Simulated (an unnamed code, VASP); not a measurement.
Two plane-wave programs on Sr2NbH4

The input INCAR:

```
SYSTEM = Sr2NbH4
PREC     = Accurate       ! precision mode
ENCUT    = 600            ! plane-wave cutoff, eV
EDIFF    = 1E-6           ! SCF threshold, eV
ISMEAR   = 0              ! smearing method
SIGMA    = 0.1            ! smearing width, eV
LREAL    = .False.        ! projectors in reciprocal space
LASPH    = .True.         ! aspherical terms in the spheres
NELM     = 100            ! most SCF steps
ALGO     = Normal         ! electronic algorithm
ISIF     = 3              ! what is computed and relaxed
LWAVE    = .False.        ! write WAVECAR
LCHARG   = .False.        ! write CHGCAR
GGA      = PE             ! functional
IBRION   = 2              ! ionic algorithm
NSW      = 90             ! ionic steps
EDIFFG   = -0.04          ! ionic threshold
```

File KPOINTS:

```
regular mesh
0
Gamma
  4 4 4
  0 0 0
```

POSCAR

```
Sr2NbH4
1.0
   -3.1606499117      3.1606499117      2.5823903629
    3.1606499117     -3.1606499117      2.5823903629
    3.1606499117      3.1606499117     -2.5823903629
Sr Nb H
2 1 4
Direct
    0.7500000000      0.2500000000      0.5000000000
    0.2500000000      0.7500000000      0.5000000000
    0.0000000000      0.0000000000      0.0000000000
    0.3030000000      0.3030000000      0.6060000000
    0.3030000000      0.6970000000      0.0000000000
    0.6970000000      0.6970000000      0.3940000000
    0.6970000000      0.3030000000      0.0000000000
```

Input for the unnamed code:

```yaml
crystal:
  lattice:
    - [-3.1606499117, 3.1606499117, 2.5823903629]
    - [3.1606499117, -3.1606499117, 2.5823903629]
    - [3.1606499117, 3.1606499117, -2.5823903629]
  atoms:
    - { symbol: Sr, position: [0.75, 0.25, 0.5] }
    - { symbol: Sr, position: [0.25, 0.75, 0.5] }
    - { symbol: Nb, position: [0.0, 0.0, 0.0] }
    - { symbol: H, position: [0.303, 0.303, 0.606] }
    - { symbol: H, position: [0.303, 0.697, 0.0] }
    - { symbol: H, position: [0.697, 0.697, 0.394] }
    - { symbol: H, position: [0.697, 0.303, 0.0] }
basis:
  ecutwfc: 420
kpoints:
  mp_grid: { grid: [4, 4, 4] }
hamiltonian:
  xc: pbe
scf:
  occupations: { method: gaussian, width: 0.1 }
  lower_state_search: "off"
output:
  forces: true
  stress: true
  eigenvalues: true
relax:
  adjacent_minimum: "off"
  f_tol: 0.04
  max_steps: 70
  cell: { stress_tol: 0.4 }
```

Alike in both runs: task relaxation of cell and atoms; functional PBE; k mesh 4 × 4 × 4; occupations gaussian, width 0.1 eV; no spin polarisation.

|  | VASP | unnamed code |
| --- | --- | --- |
| version | VASP 6.6.1 | unnamed code |
| potentials or method | VASP PAW PBE potentials, release 64 (Sr_sv, Nb_sv, H), cutoff 600 eV | scalar-relativistic, plane waves, PAW |
| valence electrons in the cell | 37 | 37 |

|  | VASP | unnamed code | unnamed code less VASP |
| --- | --- | --- | --- |
| gap on the k mesh at the Fermi level, each at its own relaxed structure (eV) | none | none | - |
| relaxed volume (Å³/atom) | 17.71 | 17.80 | +0.089 |
| relaxed cell length with the largest relative difference (Å) | 5.522 | 5.540 | +0.0180 |

A gap of «none» marks a metal or a gap that the smearing closes.

The k mesh is coarse, so the values compare programs but aren't converged. Noted on VASP's run: the volume moved by over 15 %.

Cost of the runs:

- unnamed code: 38 s of wall time on 1 thread of an Arm Neoverse V1, started by `dft run input.yaml --threads 1 --pin off --max-ram 2560MiB --backend cpu --events-out ev --progress --plain --runs-dir out`.

Each time is that of a single run on a shared host, so it is rough. The unnamed code's time covers its whole relaxation, of 13 steps. The unnamed code was a development build. These times show the scale of the cost.
